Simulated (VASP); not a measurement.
# EuNi3 (Pm-3m) in VASP: a series of runs

EuNi3 is run at these levels: PBE; tasks: single point.

Everything below comes from runs of VASP 6.6.1. Logs are shortened: lines on timing, memory, paths and dates and some standing lists are left out, and cuts for length are marked.

## Step 1: The cell of the first run

The structure is cubic, space group Pm-3m (No. 221). The conventional cell has a = 3.862 Å, b = 3.862 Å, c = 3.862 Å, α = 90.00°, β = 90.00°, γ = 90.00°. Within 3.6 Å of Eu (site symmetry m-3m) lie 12 Ni at 2.73 Å. Within 3.6 Å of Ni (site symmetry 4/mmm) lie 4 Eu at 2.73 Å and 8 Ni at 2.73 Å.

## Step 2: Single point, PBE, collinear spin, ferromagnetic start

INCAR reads:

```
SYSTEM = EuNi3
ALGO = Normal
EDIFF = 1E-6
ENCUT = 520
GGA = PE
ISIF = 2
ISMEAR = -1
ISPIN = 2
LASPH = .TRUE.
LCHARG = .FALSE.
LMAXMIX = 6
LORBIT = 11
LREAL = .FALSE.
LWAVE = .FALSE.
MAGMOM = 7 1 1 1
NBANDS = 36
NELM = 150
PREC = Accurate
SIGMA = 0.05
```

KPOINTS reads:

```
k-points
0
G
  7 7 7
  0 0 0
```

POSCAR reads:

```
EuNi3
1.0
    3.8618297641      0.0000000000      0.0000000000
    0.0000000000      3.8618297641      0.0000000000
    0.0000000000      0.0000000000      3.8618297641
Eu Ni
1 3
Direct
    0.0000000000      0.0000000000      0.0000000000
    0.5000000000      0.0000000000      0.5000000000
    0.0000000000      0.5000000000      0.5000000000
    0.5000000000      0.5000000000      0.0000000000
```

Potentials or basis: VASP PAW PBE potentials, release 64 (Eu, Ni).

Launch:

```console
cat potpaw_PBE.64/Eu/POTCAR potpaw_PBE.64/Ni/POTCAR > POTCAR
mpirun -np 1 vasp_std > vasp.out
```

OUTCAR:

```text
SYSTEM = EuNi3
   EDIFF = 1E-6
   ENCUT = 520
   GGA = PE
   ISIF = 2
   ISMEAR = -1
   ISPIN = 2
   LASPH = .TRUE.
   LORBIT = 11
   LREAL = .FALSE.
   NELM = 150
   PREC = Accurate

 ion  position               nearest neighbor table
   1  0.000  0.000  0.000-   2 2.73   3 2.73   4 2.73   2 2.73   3 2.73   3 2.73   4 2.73   3 2.73
                             2 2.73   4 2.73   2 2.73   4 2.73
   2  0.500  0.000  0.500-   1 2.73   3 2.73   4 2.73   1 2.73   4 2.73   3 2.73   4 2.73   4 2.73
                             1 2.73   3 2.73   1 2.73   3 2.73
   3  0.000  0.500  0.500-   1 2.73   2 2.73   4 2.73   1 2.73   4 2.73   1 2.73   2 2.73   1 2.73
                             2 2.73   4 2.73   4 2.73   2 2.73
   4  0.500  0.500  0.000-   1 2.73   2 2.73   3 2.73   2 2.73   3 2.73   1 2.73   2 2.73   2 2.73
                             1 2.73   3 2.73   3 2.73   1 2.73

  LATTYP: Found a simple cubic cell.
 ALAT       =     3.8618297641

  Lattice vectors:

 A1 = (   3.8618297641,   0.0000000000,   0.0000000000)
 A2 = (   0.0000000000,   3.8618297641,   0.0000000000)
 A3 = (   0.0000000000,   0.0000000000,   3.8618297641)

Analysis of symmetry for initial positions (statically):
=====================================================================
 Subroutine PRICEL returns:
 Original cell was already a primitive cell.

 Routine SETGRP: Setting up the symmetry group for a
 simple cubic supercell.

 Subroutine GETGRP returns: Found 48 space group operations
 (whereof 48 operations were pure point group operations)
 out of a pool of 48 trial point group operations.

The static configuration has the point symmetry O_h .

Analysis of symmetry for dynamics (positions and initial velocities):
=====================================================================
 Subroutine PRICEL returns:
 Original cell was already a primitive cell.

 Routine SETGRP: Setting up the symmetry group for a
 simple cubic supercell.

 Subroutine GETGRP returns: Found 48 space group operations
 (whereof 48 operations were pure point group operations)
 out of a pool of 48 trial point group operations.

The dynamic configuration has the point symmetry O_h .

Analysis of structural, dynamic, and magnetic symmetry:
=====================================================================
 Subroutine PRICEL returns:
 Original cell was already a primitive cell.

 Routine SETGRP: Setting up the symmetry group for a
 simple cubic supercell.

 Subroutine GETGRP returns: Found 48 space group operations
 (whereof 48 operations were pure point group operations)
 out of a pool of 48 trial point group operations.

The overall configuration has the point symmetry O_h .

 Subroutine INISYM returns: Found 48 space group operations
 (whereof 48 operations are pure point group operations),
 and found     1 'primitive' translations

----------------------------------------------------------------------------------------

                                     Primitive cell

  volume of cell :      57.5943

  direct lattice vectors                    reciprocal lattice vectors
     3.861829764  0.000000000  0.000000000     0.258944609  0.000000000  0.000000000
     0.000000000  3.861829764  0.000000000     0.000000000  0.258944609  0.000000000
     0.000000000  0.000000000  3.861829764     0.000000000  0.000000000  0.258944609

  length of vectors
     3.861829764  3.861829764  3.861829764     0.258944609  0.258944609  0.258944609

  position of ions in fractional coordinates (direct lattice)
     0.000000000  0.000000000  0.000000000
     0.500000000  0.000000000  0.500000000
     0.000000000  0.500000000  0.500000000
     0.500000000  0.500000000  0.000000000

  ion indices of the primitive-cell ions
   primitive index   ion index
                 1           1
                 2           2
                 3           3
                 4           4

----------------------------------------------------------------------------------------

 KPOINTS: k-points

Automatic generation of k-mesh.
 Grid dimensions read from file:
 generate k-points for:    7    7    7

 Generating k-lattice:

  Cartesian coordinates                     Fractional coordinates (reciprocal lattice)
     0.036992087  0.000000000  0.000000000     0.142857143  0.000000000  0.000000000
     0.000000000  0.036992087  0.000000000     0.000000000  0.142857143  0.000000000
     0.000000000  0.000000000  0.036992087     0.000000000  0.000000000  0.142857143

  Length of vectors
     0.036992087  0.036992087  0.036992087

  Shift w.r.t. Gamma in fractional coordinates (k-lattice)
     0.000000000  0.000000000  0.000000000

 Subroutine IBZKPT returns following result:
 ===========================================

 Found     20 irreducible k-points:

 Following reciprocal coordinates:
            Coordinates               Weight
  0.000000  0.000000  0.000000      1.000000
  0.142857  0.000000  0.000000      6.000000
  0.285714  0.000000  0.000000      6.000000
  0.428571  0.000000  0.000000      6.000000
  0.142857  0.142857  0.000000     12.000000
  0.285714  0.142857  0.000000     24.000000
[... 12 lines left out ...]
  0.428571  0.428571  0.285714     24.000000
  0.428571  0.428571  0.428571      8.000000
   k-points           NKPTS =     20   k-points in BZ     NKDIM =     20   number of bands    NBANDS=     36
   number of dos      NEDOS =    301   number of ions     NIONS =      4
   total plane-waves  NPLWV =  27000
   dimension x,y,z NGX =    30 NGY =   30 NGZ =   30
   dimension x,y,z NGXF=    60 NGYF=   60 NGZF=   60
   ions per type =               1   3
   NGX,Y,Z   is equivalent  to a cutoff of  12.91, 12.91, 12.91 a.u.
   NGXF,Y,Z  is equivalent  to a cutoff of  25.83, 25.83, 25.83 a.u.
 SYSTEM =  EuNi3
   PREC   = accura    normal or accurate (medium, high low for compatibility)
   ISTART =      0    job   : 0-new  1-cont  2-samecut
   ICHARG =      2    charge: 1-file 2-atom 10-const
   ISPIN  =      2    spin polarized calculation?
   LNONCOLLINEAR =      F non collinear calculations
   LSORBIT =      F    spin-orbit coupling
   LASPH  =      T    aspherical Exc in radial PAW
   ENCUT  =  520.0 eV  38.22 Ry    6.18 a.u.   7.18  7.18  7.18*2*pi/ulx,y,z
   NELM   =    150;   NELMIN=  2; NELMDL= -5     # of ELM steps
   EDIFF  = 0.1E-05   stopping-criterion for ELM
   LREAL  =      F    real-space projection
   EDIFFG = 0.1E-04   stopping-criterion for IOM
   NSW    =      0    number of steps for IOM
   IBRION =     -1    ionic relax: 0-MD 1-quasi-New 2-CG
   NFREE  =      0    steps in history (QN), initial steepest desc. (CG)
   ISIF   =      2    stress and relaxation
   ISYM   =      2    0-nonsym 1-usesym 2-fastsym
   POTIM  = 0.5000    time-step for ionic-motion
   TEBEG  =    0.0;   TEEND  =   0.0 temperature during run
   PSTRESS=    0.0 pullay stress
   NELECT =      47.0000    total number of electrons
   NUPDOWN=      -1.0000    fix difference up-down
   EMIN   =  10.00;   EMAX   =-10.00  energy-range for DOS
   EFERMI =   0.00;   METHOD = LEGACY
   ISMEAR =    -1;   SIGMA  =   0.05  broadening in eV -4-tet -1-fermi 0-gaus
   EFERMI_NEDOS =   21; number of points for ismear=-14 and -15
   IALGO  =     38    algorithm
   IMIX   =      4    mixing-type and parameters
     AMIX     =   0.40;   BMIX     =  1.00
     AMIX_MAG =   1.60;   BMIX_MAG =  1.00
  volume/ion in A,a.u.               =      14.40        97.17
  Fermi-wavevector in a.u.,A,eV,Ry     =   1.529846  2.890989 31.843458  2.340428
  Thomas-Fermi vector in A             =   2.637410
   LORBIT       =     11    0 simple, 1 ext, 2 COOP (PROOUT), +10 PAW based schemes
   GGA     = PE    functional components
   LHFCALC =     F    Hartree Fock is set to
   AEXX    =    0.0000 exact exchange contribution
   IVDW    =     0    specifies the selected vdW correction
   LEPSILON=     F    determine dielectric tensor
   LRPA    =     F    only Hartree local field effects (RPA)
 spin polarized calculation
  energy-cutoff  :      520.00
  volume of cell :       57.59
 maximum number of plane-waves:      1562
 NGX is ok and might be reduce to    30
   NGX = 15   NGY = 15   NGZ = 15

 number of electron      47.0000000 magnetization      10.0000000

 number of electron      47.0000066 magnetization       5.9470865

 Free energy of the ion-electron system (eV)
  ---------------------------------------------------
  ext. energy  EPLUGINS =         0.00000000
  ---------------------------------------------------
  free energy    TOTEN  =       -27.49651416 eV

  energy without entropy =      -27.41423401  energy(sigma->0) =      -27.45537409

 E-fermi :   6.6745     XC(G=0): -12.4088

 val. band max:        6.6738117664   @ k =   0.2857   0.2857   0.1429
 cond. band min:       6.6797310574   @ k =   0.4286   0.1429   0.1429
 fundamental gap:      0.0059192910
 Fermi energy:         6.6745378049

 spin component 1

 k-point     1 :       0.0000    0.0000    0.0000
  band No.  band energies     occupation
      1     -34.0291      1.00000
      2     -12.6893      1.00000
      3     -12.6893      1.00000
      4     -12.6893      1.00000
      5      -0.1650      1.00000
      6       2.9224      1.00000
[... 27 lines left out ...]
     34      13.1302      0.00000
     35      13.1302      0.00000

 k-point     2 :       0.1429    0.0000    0.0000
  band No.  band energies     occupation
      1     -34.0258      1.00000
      2     -12.7672      1.00000
      3     -12.6887      1.00000
      4     -12.6887      1.00000
      5       0.1252      1.00000
      6       3.0641      1.00000
[... 27 lines left out ...]
     34      13.3242      0.00000
     35      13.3242      0.00000
[... 644 lines left out ...]
     34      13.4771      0.00000
     35      14.4455      0.00000

 k-point    20 :       0.4286    0.4286    0.4286
  band No.  band energies     occupation
      1     -33.9884      1.00000
      2     -12.9370      1.00000
      3     -12.9277      1.00000
      4     -12.9277      1.00000
      5       2.8546      1.00000
      6       2.9592      1.00000
[... 27 lines left out ...]
     34      13.8679      0.00000
     35      13.8679      0.00000
 Fermi energy:         6.6745378049

 spin component 2

 k-point     1 :       0.0000    0.0000    0.0000
  band No.  band energies     occupation
      1     -31.1391      1.00000
      2     -10.6266      1.00000
      3     -10.6266      1.00000
      4     -10.6266      1.00000
      5       0.0703      1.00000
      6       3.0210      1.00000
[... 27 lines left out ...]
     34      13.9426      0.00000
     35      13.9426      0.00000

 k-point     2 :       0.1429    0.0000    0.0000
  band No.  band energies     occupation
      1     -31.1348      1.00000
      2     -10.7299      1.00000
      3     -10.6262      1.00000
      4     -10.6262      1.00000
      5       0.3716      1.00000
      6       3.1607      1.00000
[... 27 lines left out ...]
     34      14.0994      0.00000
     35      14.0994      0.00000
[... 644 lines left out ...]
     34      14.5306      0.00000
     35      15.3888      0.00000

 k-point    20 :       0.4286    0.4286    0.4286
  band No.  band energies     occupation
      1     -31.0856      1.00000
      2     -10.9395      1.00000
      3     -10.9264      1.00000
      4     -10.9264      1.00000
      5       2.9187      1.00000
      6       3.0081      1.00000
[... 27 lines left out ...]
     34      14.9291      0.00000
     35      14.9291      0.00000
 [bands above 35 left out]

------------------------ aborting loop because EDIFF is reached ----------------------------------------

  FORCE on cell =-STRESS in cart. coord.  units (eV):
  Direction    XX          YY          ZZ          XY          YZ          ZX
  --------------------------------------------------------------------------------------
  -------------------------------------------------------------------------------------
  Total        1.3481561      1.3481561      1.3481561     -0.0000000     -0.0000000      0.0000000
  in kB       37.5034647     37.5034647     37.5034647     -0.0000000     -0.0000000      0.0000000
  external PRESSURE =      37.5034647 kB  Pullay stress =       0.0000000 kB

 VOLUME and BASIS-vectors are now :
 -----------------------------------------------------------------------------
  energy-cutoff  :      520.00
  volume of cell :       57.59
      direct lattice vectors                 reciprocal lattice vectors
     3.861829764  0.000000000  0.000000000     0.258944609  0.000000000  0.000000000
     0.000000000  3.861829764  0.000000000     0.000000000  0.258944609  0.000000000
     0.000000000  0.000000000  3.861829764     0.000000000  0.000000000  0.258944609

 POSITION                                       TOTAL-FORCE (eV/Angst)
 -----------------------------------------------------------------------------------
      0.00000      0.00000      0.00000         0.000000      0.000000      0.000000
      1.93091      0.00000      1.93091         0.000000      0.000000      0.000000
      0.00000      1.93091      1.93091         0.000000      0.000000      0.000000
      1.93091      1.93091      0.00000         0.000000      0.000000      0.000000
 -----------------------------------------------------------------------------------
    total drift:                                0.000000      0.000000     -0.000000

  FREE ENERGIE OF THE ION-ELECTRON SYSTEM (eV)
  ---------------------------------------------------
  free  energy   TOTEN  =       -27.4965141618 eV

  energy  without entropy=      -27.4142340146  energy(sigma->0) =      -27.45537409

 total charge

# of ion       s       p       d       f       tot
--------------------------------------------------
    1        2.102   5.709   0.770   6.370  14.951
    2        0.478   0.327   8.407   0.000   9.212
    3        0.478   0.327   8.407   0.000   9.212
    4        0.478   0.327   8.407   0.000   9.212
--------------------------------------------------
tot          3.536   6.689  25.991   6.370  42.586

 magnetization (x)

# of ion       s       p       d       f       tot
--------------------------------------------------
    1        0.001  -0.078   0.139   6.229   6.291
    2        0.007   0.020  -0.244   0.000  -0.217
    3        0.007   0.020  -0.244   0.000  -0.217
    4        0.007   0.020  -0.244   0.000  -0.217
--------------------------------------------------
tot          0.023  -0.018  -0.594   6.229   5.640
```

Run time: 2.6 min. Hardware: 1 thread of Oxide Virtual Turin-like, shared host; peak memory 0.21 GiB.

What came out:

```yaml
Free_energy: -27.4965 eV
Pressure: 3.8 GPa
Net_moment: 5.95 μB per cell
Site_moments: Eu +6.29; Ni -0.22 μB
Valence_electrons_inside_the_program's_atomic_spheres: Eu 14.95; Ni 9.21
```

Levels at points of the mesh, in eV from the Fermi level:
Spin up:
| k point | band 23 | band 24 | band 25 | band 26 | band 27 | band 28 | band 29 | band 30 |
| --- | --- | --- | --- | --- | --- | --- | --- | --- |
| (0.00, 0.00, 0.00) | -0.41 | -0.17 | 0.11 | 0.11 | 0.11 | 2.88 | 2.88 | 3.71 |
Spin down:
| k point | band 16 | band 17 | band 18 | band 19 | band 20 | band 21 | band 22 | band 23 | band 24 | band 25 |
| --- | --- | --- | --- | --- | --- | --- | --- | --- | --- | --- |
| (0.00, 0.00, 0.00) | -0.64 | -0.39 | -0.18 | -0.18 | -0.18 | 3.03 | 3.03 | 3.03 | 3.10 | 3.10 |

Caveat: spin-orbit coupling is left out, which moves the levels of the heavy elements; without U or exact exchange the f levels are misplaced, which can close gaps and shift moments and volumes. The state reached can hang on the start; a lower one may exist.

## Step 3: Single point, PBE, collinear spin, ferromagnetic start

This run uses another cell than the first one, of 14.69 Å³/atom, 1.020 times its volume.

INCAR reads:

```
SYSTEM = EuNi3
PREC = Accurate ; ENCUT = 520
EDIFF = 1E-6 ; ISMEAR = -1
SIGMA = 0.05 ; LREAL = .False.
LASPH = .True. ; NELM = 150
ALGO = Normal ; ISIF = 2
LWAVE = .False. ; LCHARG = .False.
ISPIN = 2 ; MAGMOM = 7 1 1 1
LORBIT = 11 ; LMAXMIX = 6
GGA = PE ; NBANDS = 36
```

KPOINTS reads:

```
Automatic mesh
0
Gamma
  7 7 7
  0 0 0
```

POSCAR reads:

```
EuNi3
1.0
    3.8879240000      0.0000000000      0.0000000000
    0.0000000000      3.8879240000      0.0000000000
    0.0000000000      0.0000000000      3.8879240000
Eu Ni
1 3
Direct
    0.0000000000      0.0000000000      0.0000000000
    0.5000000000      0.0000000000      0.5000000000
    0.0000000000      0.5000000000      0.5000000000
    0.5000000000      0.5000000000      0.0000000000
```

Potentials or basis: VASP PAW PBE potentials, release 64 (Eu, Ni).

Launch:

```console
cat potpaw_PBE.64/Eu/POTCAR potpaw_PBE.64/Ni/POTCAR > POTCAR
mpirun -np 1 vasp_std > vasp.out
```

It took 4 min on 1 thread of Oxide Virtual Turin-like, shared host; peak memory 0.21 GiB.

The run converged. Its results:

```yaml
Free_energy: -27.5166 eV
Pressure: 1.4 GPa
Net_moment: 5.95 μB per cell
Site_moments: Eu +6.30; Ni -0.22 μB
Valence_electrons_inside_the_program's_atomic_spheres: Eu 14.93; Ni 9.19
```

Levels at points of the mesh, in eV from the Fermi level:
Spin up:
```csv
k point,band 23,band 24,band 25,band 26,band 27,band 28,band 29,band 30
"(0.00, 0.00, 0.00)",-0.40,-0.16,0.11,0.11,0.11,2.83,2.83,3.64
```
Spin down:
```tsv
k point	band 16	band 17	band 18	band 19	band 20	band 21	band 22	band 23	band 24	band 25
(0.00, 0.00, 0.00)	-0.63	-0.39	-0.19	-0.19	-0.19	3.02	3.02	3.02	3.05	3.05
```

Caveat: spin-orbit coupling is left out, which moves the levels of the heavy elements; without U or exact exchange the f levels are misplaced, which can close gaps and shift moments and volumes. The state reached can hang on the start; a lower one may exist.

[end of part 1 of 2]
